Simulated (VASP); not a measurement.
# TeWO in VASP: single point with HSE06

Aim: the single point of TeWO with HSE06.

All numbers are computed with VASP 6.6.1; they aren't measurements. Logs are shortened: lines on timing, memory, paths and dates and some standing lists are left out, and cuts for length are marked.

## 1. The cell of the first run

The cell holds a slab with vacuum, 3 atoms: a = 3.046 Å, b = 3.167 Å, c = 30.171 Å, α = 90.00°, β = 90.00°, γ = 118.74°.

## 2. Single point, HSE06 (uniaxial x strain -5.0%)

Input file POSCAR:

```
TeWO
1.0
    3.0463538343      0.0000000000      0.0000000000
   -1.5231769172      2.7770734836      0.0000000000
    0.0000000000      0.0000000000     30.1707239296
W O Te
1 1 1
Direct
   -0.0002892332     -0.0005784665      0.3093700550
    0.3256872404      0.6513744808      0.3436855433
    0.6746019929      0.3492039857      0.2418516656
```

Input file INCAR.step1:

```
ALGO     = Normal         # electronic algorithm
DIPOL    = 0.5 0.5 0.298
EDIFF    = 1E-5           # SCF threshold, eV
ENCUT    = 520            # plane-wave cutoff, eV
GGA      = PE             # functional
GGA_COMPAT= F            
IDIPOL   = 3            
ISIF     = 2              # what is computed and relaxed
ISMEAR   = 0              # smearing method
LASPH    = T              # aspherical terms in the spheres
LCHARG   = F              # write CHGCAR
LDIPOL   = T            
LREAL    = F              # projectors in reciprocal space
LWAVE    = T              # write WAVECAR
NBANDS   = 20             # bands
NELM     = 120            # most SCF steps
NELMDL   = -8           
PREC     = Accurate       # precision mode
SIGMA    = 0.01           # smearing width, eV
```

Input file INCAR.step2:

```
ALGO     = Normal         # electronic algorithm
DIPOL    = 0.5 0.5 0.298
EDIFF    = 1E-6           # SCF threshold, eV
ENCUT    = 520            # plane-wave cutoff, eV
GGA      = PE             # functional
GGA_COMPAT= F            
HFSCREEN = 0.2079         # screening, 1/A
IDIPOL   = 3            
ISIF     = 2              # what is computed and relaxed
ISMEAR   = 0              # smearing method
ISTART   = 1            
LASPH    = T              # aspherical terms in the spheres
LCHARG   = F              # write CHGCAR
LDIPOL   = T            
LHFCALC  = T              # exact exchange
LREAL    = F              # projectors in reciprocal space
LWAVE    = F              # write WAVECAR
NBANDS   = 20             # bands
NELM     = 120            # most SCF steps
PREC     = Accurate       # precision mode
PRECFOCK = Normal       
SIGMA    = 0.01           # smearing width, eV
```

Input file KPOINTS:

```
k-points
0
Gamma
  6 6 1
```

Potentials or basis: VASP PAW PBE potentials, release 64 (W_sv, O, Te).

Command:

```console
> cat potpaw_PBE.64/W_sv/POTCAR potpaw_PBE.64/O/POTCAR potpaw_PBE.64/Te/POTCAR > POTCAR
> cp INCAR.step1 INCAR
> mpirun -np 1 vasp_std > vasp.out
> cp INCAR.step2 INCAR
> mpirun -np 1 vasp_std > vasp.out
```

OUTCAR:

```text
EDIFF = 1E-6
   ENCUT = 520
   GGA = PE
   HFSCREEN = 0.2079
   ISIF = 2
   ISMEAR = 0
   ISTART = 1
   LASPH = T
   LHFCALC = T
   LREAL = F
   NELM = 120
   PREC = Accurate
   PRECFOCK = Normal

 ion  position               nearest neighbor table
   1  1.000  0.999  0.309-   2 2.08   2 2.08   2 2.09   3 2.72   3 2.72   3 2.72
   2  0.326  0.651  0.344-   1 2.08   1 2.08   1 2.09
   3  0.675  0.349  0.242-   1 2.72   1 2.72   1 2.72

  LATTYP: Found a base centered orthorhombic cell.
 ALAT       =     3.0463538343
 B/A-ratio  =     1.8232113764
 C/A-ratio  =     9.9038803667

  Lattice vectors:

 A1 = (   1.5231769172,  -2.7770734836,   0.0000000000)
 A2 = (   1.5231769171,   2.7770734836,   0.0000000000)
 A3 = (   0.0000000000,   0.0000000000,  30.1707239296)

Analysis of symmetry for initial positions (statically):
=====================================================================
 Subroutine PRICEL returns:
 Original cell was already a primitive cell.

 Routine SETGRP: Setting up the symmetry group for a
 base centered orthorhombic supercell.

 Subroutine GETGRP returns: Found  2 space group operations
 (whereof  2 operations were pure point group operations)
 out of a pool of  8 trial point group operations.

The static configuration has the point symmetry C_1h.

Analysis of symmetry for dynamics (positions and initial velocities):
=====================================================================
 Subroutine PRICEL returns:
 Original cell was already a primitive cell.

 Routine SETGRP: Setting up the symmetry group for a
 base centered orthorhombic supercell.

 Subroutine GETGRP returns: Found  2 space group operations
 (whereof  2 operations were pure point group operations)
 out of a pool of  8 trial point group operations.

The dynamic configuration has the point symmetry C_1h.

 Subroutine INISYM returns: Found  2 space group operations
 (whereof  2 operations are pure point group operations),
 and found     1 'primitive' translations

----------------------------------------------------------------------------------------

                                     Primitive cell

  volume of cell :     255.2428

  direct lattice vectors                    reciprocal lattice vectors
     3.046353834  0.000000000  0.000000000     0.328261277  0.180045650  0.000000000
    -1.523176917  2.777073484  0.000000000     0.000000000  0.360091300  0.000000000
     0.000000000  0.000000000 30.170723930     0.000000000  0.000000000  0.033144713

  length of vectors
     3.046353834  3.167365633 30.170723930     0.374395382  0.360091300  0.033144713

  position of ions in fractional coordinates (direct lattice)
     0.999710767  0.999421533  0.309370055
     0.325687240  0.651374481  0.343685543
     0.674601993  0.349203986  0.241851666

  ion indices of the primitive-cell ions
   primitive index   ion index
                 1           1
                 2           2
                 3           3

----------------------------------------------------------------------------------------

 KPOINTS: k-points

Automatic generation of k-mesh.
 Grid dimensions read from file:
 generate k-points for:    6    6    1

 Generating k-lattice:

  Cartesian coordinates                     Fractional coordinates (reciprocal lattice)
     0.054710213  0.030007608  0.000000000     0.166666667  0.000000000  0.000000000
     0.000000000  0.060015217  0.000000000     0.000000000  0.166666667  0.000000000
     0.000000000  0.000000000  0.033144713     0.000000000  0.000000000  1.000000000

  Length of vectors
     0.062399230  0.060015217  0.033144713

  Shift w.r.t. Gamma in fractional coordinates (k-lattice)
     0.000000000  0.000000000  0.000000000

 Subroutine IBZKPT returns following result:
 ===========================================

 Found     13 irreducible k-points:

 Following reciprocal coordinates:
            Coordinates               Weight
  0.000000  0.000000  0.000000      1.000000
  0.166667  0.000000  0.000000      4.000000
  0.333333  0.000000  0.000000      4.000000
  0.500000  0.000000  0.000000      2.000000
  0.000000  0.166667  0.000000      2.000000
  0.166667  0.166667  0.000000      4.000000
  0.333333  0.166667  0.000000      4.000000
  0.500000  0.166667  0.000000      4.000000
 -0.333333  0.166667  0.000000      2.000000
  0.000000  0.333333  0.000000      2.000000
  0.166667  0.333333  0.000000      4.000000
  0.333333  0.333333  0.000000      2.000000
  0.000000  0.500000  0.000000      1.000000
   k-points           NKPTS =     13   k-points in BZ     NKDIM =     36   number of bands    NBANDS=     20
   number of dos      NEDOS =    301   number of ions     NIONS =      3
   total plane-waves  NPLWV = 129024
   dimension x,y,z NGX =    24 NGY =   24 NGZ =  224
   dimension x,y,z NGXF=    48 NGYF=   48 NGZF=  448
   ions per type =               1   1   1
   NGX,Y,Z   is equivalent  to a cutoff of  13.10, 12.60, 12.34 a.u.
   NGXF,Y,Z  is equivalent  to a cutoff of  26.19, 25.19, 24.69 a.u.
 SYSTEM =  unknown system
   PREC   = accura    normal or accurate (medium, high low for compatibility)
   ISTART =      1    job   : 0-new  1-cont  2-samecut
   ICHARG =      0    charge: 1-file 2-atom 10-const
   ISPIN  =      1    spin polarized calculation?
   LNONCOLLINEAR =      F non collinear calculations
   LSORBIT =      F    spin-orbit coupling
   LASPH  =      T    aspherical Exc in radial PAW
   ENCUT  =  520.0 eV  38.22 Ry    6.18 a.u.   5.66  5.89 56.10*2*pi/ulx,y,z
   NELM   =    120;   NELMIN=  2; NELMDL=  0     # of ELM steps
   EDIFF  = 0.1E-05   stopping-criterion for ELM
   LREAL  =      F    real-space projection
   EDIFFG = 0.1E-04   stopping-criterion for IOM
   NSW    =      0    number of steps for IOM
   IBRION =     -1    ionic relax: 0-MD 1-quasi-New 2-CG
   NFREE  =      0    steps in history (QN), initial steepest desc. (CG)
   ISIF   =      2    stress and relaxation
   ISYM   =      3    0-nonsym 1-usesym 2-fastsym
   POTIM  = 0.5000    time-step for ionic-motion
   TEBEG  =    0.0;   TEEND  =   0.0 temperature during run
   PSTRESS=    0.0 pullay stress
   NELECT =      26.0000    total number of electrons
   NUPDOWN=      -1.0000    fix difference up-down
   EMIN   =  10.00;   EMAX   =-10.00  energy-range for DOS
   EFERMI =   0.00;   METHOD = LEGACY
   ISMEAR =     0;   SIGMA  =   0.01  broadening in eV -4-tet -1-fermi 0-gaus
   EFERMI_NEDOS =   21; number of points for ismear=-14 and -15
   IALGO  =     38    algorithm
   IMIX   =      1    mixing-type and parameters
     AMIX     =   0.40;   BMIX     =  1.00
     AMIX_MAG =   1.60;   BMIX_MAG =  1.00
  volume/ion in A,a.u.               =      85.08       574.15
  Fermi-wavevector in a.u.,A,eV,Ry     =   0.764566  1.444820  7.953431  0.584561
  Thomas-Fermi vector in A             =   1.864495
   LORBIT       =      0    0 simple, 1 ext, 2 COOP (PROOUT), +10 PAW based schemes
   GGA     = PE    functional components
   LHFCALC =     T    Hartree Fock is set to
   PRECFOCK=normal    Normal, Fast or Accurate (Low or Medium for compatibility)
   ENCUT4O =  -1.0   cutoff for four orbital integrals eV
   NKREDX  =     1    reduce k-point grid by
   NKREDY  =     1    reduce k-point grid by
   NKREDZ  =     1    reduce k-point grid by
   AEXX    =    0.2500 exact exchange contribution
   HFSCREEN=    0.2079 screening length (either q_TF or 0.3 A-1)
   HFSCREENC=   0.2079 screening length for correlation (either q_TF or 0.3 A-1)
   ENCUTFOCK=  -1.0 apply spherical cutoff to Coloumb kernel
   IVDW    =     0    specifies the selected vdW correction
   LEPSILON=     F    determine dielectric tensor
   LRPA    =     F    only Hartree local field effects (RPA)
 non-spin polarized calculation
 Gauss-broadening in eV      SIGMA  =   0.01
  energy-cutoff  :      520.00
  volume of cell :      255.24
 maximum number of plane-waves:      6980
 NGX is ok and might be reduce to    24
  NGX = 18; NGY = 18; NGZ =180

 number of electron      26.0000001 magnetization

 dipolmoment           0.000000      0.000000      0.098140 electrons x Angstroem

 Free energy of the ion-electron system (eV)
  ---------------------------------------------------
  ext. energy  EPLUGINS =         0.00000000
  ---------------------------------------------------
  free energy    TOTEN  =       -27.12499033 eV

  energy without entropy =      -27.12499033  energy(sigma->0) =      -27.12499033

 E-fermi :  -1.9836     XC(G=0):  -2.2430

 val. band max:       -2.1224839720   @ k =   0.0000   0.0000   0.0000
 cond. band min:      -1.7228835650   @ k =   0.3333   0.3333   0.0000
 fundamental gap:      0.3996004070
 Fermi energy:        -1.9835669613

 k-point     1 :       0.0000    0.0000    0.0000
  band No.  band energies     occupation
      1     -81.1246      2.00000
      2     -43.9437      2.00000
      3     -43.7392      2.00000
      4     -43.5834      2.00000
      5     -24.2107      2.00000
      6     -18.5230      2.00000
[... 12 lines left out ...]
     19       2.7563      0.00000
     20       3.5137      0.00000

 k-point     2 :       0.1667    0.0000    0.0000
  band No.  band energies     occupation
      1     -81.1168      2.00000
      2     -43.9209      2.00000
      3     -43.8010      2.00000
      4     -43.6922      2.00000
      5     -24.0618      2.00000
      6     -17.9759      2.00000
[... 12 lines left out ...]
     19       2.8071      0.00000
     20       2.9736      0.00000
[... 212 lines left out ...]
      3     -43.9807      2.00000
      4     -43.8274      2.00000
      5     -23.6763      2.00000
      6     -14.1934      2.00000
[... 12 lines left out ...]
     19       5.2926      0.00000
     20       7.4744      0.00000

 k-point    13 :       0.0000    0.5000    0.0000
  band No.  band energies     occupation
      1     -81.1005      2.00000
      2     -44.2234      2.00000
      3     -43.8465      2.00000
      4     -43.6754      2.00000
      5     -23.7546      2.00000
      6     -15.1938      2.00000
[... 12 lines left out ...]
     19       4.6824      0.00000
     20       5.5700      0.00000

------------------------ aborting loop because EDIFF is reached ----------------------------------------

 vacuum level on the upper side and lower side of the slab       (xc-potential included)         1.031        -1.169

  FORCE on cell =-STRESS in cart. coord.  units (eV):
  Direction    XX          YY          ZZ          XY          YZ          ZX
  --------------------------------------------------------------------------------------
  -------------------------------------------------------------------------------------
  Total        2.4653888     -1.3211092     -0.5664006      0.0000000      0.0467997     -0.0000000
  in kB       15.4754241     -8.2926980     -3.5553377      0.0000000      0.2937652     -0.0000000
  external PRESSURE =       1.2091295 kB  Pullay stress =       0.0000000 kB

 VOLUME and BASIS-vectors are now :
 -----------------------------------------------------------------------------
  energy-cutoff  :      520.00
  volume of cell :      255.24
      direct lattice vectors                 reciprocal lattice vectors
     3.046353834  0.000000000  0.000000000     0.328261277  0.180045650  0.000000000
    -1.523176917  2.777073484  0.000000000     0.000000000  0.360091300  0.000000000
     0.000000000  0.000000000 30.170723930     0.000000000  0.000000000  0.033144713

 POSITION                                       TOTAL-FORCE (eV/Angst)
 -----------------------------------------------------------------------------------
      1.52318      2.77547      9.33392        -0.000000      0.010955     -0.071535
     -0.00000      1.80891     10.36924        -0.000000      0.007699     -0.121547
      1.52318      0.96977      7.29684         0.000000     -0.018654      0.193081
 -----------------------------------------------------------------------------------
    total drift:                               -0.000001     -0.000219      0.000737

  FREE ENERGIE OF THE ION-ELECTRON SYSTEM (eV)
  ---------------------------------------------------
  free  energy   TOTEN  =       -27.1249903333 eV

  energy  without entropy=      -27.1249903333  energy(sigma->0) =      -27.12499033

 vacuum level on the upper side and lower side of the slab         3.738         1.492
```

Run time: 73 min. Hardware: 1 thread of Intel Xeon Platinum 8259CL at 2.50GHz (Skylake/Cascade Lake), shared host; peak memory 0.57 GiB.

Results:

```
Free energy            : -27.1250 eV
Largest force          : 0.194 eV/Å
Band gap on the k mesh : 0.40 eV (least direct gap 0.42 eV)
```

Forces on the atoms (eV/Å):
```
W    0.000  0.011 -0.072
O    0.000  0.008 -0.122
Te   0.000 -0.019  0.193
```

Levels at points of the mesh, in eV from the valence-band top:
```csv
k point,band 11,band 12,band 13,band 14,band 15,band 16
"(0.00, 0.00, 0.00)",-0.79,0.00,0.00,1.38,1.98,2.76
"(0.50, 0.00, 0.00)",-4.16,-1.53,-1.25,1.26,2.76,4.21
"(0.00, 0.50, 0.00)",-4.58,-1.57,-0.66,1.27,2.79,3.97
```

Caveat: the cell differs from its parent crystal (uniaxial x strain -5.0%); the PAW data sets were made with another functional, which shifts forces and pressure a little; spin-orbit coupling is left out, which moves the levels of the heavy elements.
